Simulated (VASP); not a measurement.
Wanted: the native input for a VASP 6.6.1 run.

```yaml
Task: single point
Functional: LDA
Potentials_or_basis: VASP PAW LDA potentials, release 64 (Hf_pv)
Cutoff: 500 eV
k_mesh: 8 × 8 × 8
Occupations: gaussian, width 0.1 eV
Spin: no spin polarisation
Dipole_correction: no
Further_INCAR_settings: ALGO = Normal; EDIFF = 1e-06; NBANDS = 11
```

The structure of Hf lies in POSCAR:

```
Hf
1.0
   -1.8050000000      1.8050000000      1.8050000000
    1.8050000000     -1.8050000000      1.8050000000
    1.8050000000      1.8050000000     -1.8050000000
Hf
1
Direct
    0.0000000000      0.0000000000      0.0000000000
```

This isn't the form of Hf at room conditions, which is hcp.

The input as run:

INCAR

```
PREC     = Accurate       # precision mode
ENCUT    = 500            # plane-wave cutoff, eV
EDIFF    = 1E-6           # SCF threshold, eV
ISMEAR   = 0              # smearing method
SIGMA    = 0.1            # smearing width, eV
LREAL    = False          # projectors in reciprocal space
LASPH    = True           # aspherical terms in the spheres
NELM     = 120            # most SCF steps
ALGO     = Normal         # electronic algorithm
ISIF     = 2              # what is computed and relaxed
LWAVE    = False          # write WAVECAR
LCHARG   = False          # write CHGCAR
GGA      = CA             # functional
NBANDS   = 11             # bands
GGA_COMPAT= False
```

KPOINTS

```
regular mesh
0
Gamma
  8 8 8
```

Potentials or basis: VASP PAW LDA potentials, release 64 (Hf_pv).

Launch:

```console
$ cat potpaw_LDA.64/Hf_pv/POTCAR > POTCAR
$ mpirun -np 1 vasp_std > vasp.out
```

Results of the run:

* Pressure: -12.8 GPa
* Band gap on the k mesh: zero (bands 5 and 6 overlap by 2.13 eV)

Caveat: the cell stands under tension; spin-orbit coupling is left out, which moves the levels of the heavy elements.

Wall time 3 s on 1 thread of Intel Xeon 8481C, on a shared host, peak memory 0.13 GiB.
